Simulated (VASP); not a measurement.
A run of VASP 6.6.1:

Contents of INCAR:

```
PREC = Accurate
ENCUT = 500
EDIFF = 1E-6
ISMEAR = 0
SIGMA = 0.1
LREAL = F
LASPH = T
NELM = 200
ALGO = Normal
ISIF = 2
LWAVE = F
LCHARG = F
ISPIN = 2
MAGMOM = 1 1 1 1 0 0 0 0
LORBIT = 11
LMAXMIX = 4
GGA = PE
NBANDS = 45
GGA_COMPAT = F
```

The input KPOINTS:

```
Automatic mesh
0
Gamma
  6 4 2
```

File POSCAR:

```
Sc4BSb3
1.0
    3.5843594740      0.0000000000      0.0000000000
    0.0000000000      4.1238857243      0.0000000000
    0.0000000000      0.0000000000     12.2952839984
Sc B Sb
4 1 3
Direct
    0.0000000000      0.0000000000      0.2924475817
    0.0000000000      0.5000000000      0.9007442364
    0.5000000000      0.5000000000      0.1340088275
    0.5000000000      0.0000000000      0.5659737519
    0.0000000000      0.0000000000      0.0990619632
    0.0000000000      0.5000000000      0.6644356042
    0.5000000000      0.5000000000      0.3825654507
    0.5000000000      0.0000000000      0.9607625744
```

Potentials or basis: VASP PAW PBE potentials, release 64 (Sc_sv, B, Sb).

Command:

```sh
$ cat potpaw_PBE.64/Sc_sv/POTCAR potpaw_PBE.64/B/POTCAR potpaw_PBE.64/Sb/POTCAR > POTCAR
$ mpirun -np 1 vasp_std > vasp.out
```

Hardware: 1 thread of Intel Xeon 8259CL (shared host).

Q: How long does it take, and how much memory?

A: Wall time 12 min on 1 thread of Intel Xeon 8259CL (shared host), peak memory 0.5 GiB. Counts: scf iterations 22, k points 24.
